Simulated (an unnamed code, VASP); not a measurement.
Two plane-wave programs on CdSiN2

```
Cd Si N
1.0
     1.57173    0.90744    5.75363
    -1.57173    0.90744    5.75363
     0.00000   -1.81487    5.75363
Cd Si N
1 1 2
Direct
  0.99710 0.99710 0.99710
  0.49211 0.49211 0.49211
  0.39800 0.39800 0.39800
  0.86279 0.86279 0.86279
```

Change from the starting cell: hydrostatic strain +0.5%.

Alike in both runs: task single point; functional PBE; k mesh 10 × 10 × 10; occupations fermi-dirac, width 0.02 eV; no spin polarisation.

|  | VASP | unnamed code |
| --- | --- | --- |
| version | VASP 6.6.1 | unnamed code |
| potentials or method | VASP PAW PBE potentials, release 64 (Cd, Si, N) | plane waves, PAW |
| plane-wave cutoff (eV) | 520 | 420 |
| valence electrons in the cell | 26 | 34 |

```tsv
	VASP	unnamed code	unnamed code less VASP
pressure (GPa)	3.3	2.3	-1.01
traceless stress, the component that is largest in VASP (GPa)	0.37	0.44	+0.074
rms of the force components (eV/Å)	0.133	0.143	+0.0098
```

Atom by atom the forces differ by 0.057 eV/Å (rms over components). VASP's potentials hold 26 valence electrons a cell and the unnamed code's 34, so a difference there can come from the potentials and not from the codes.
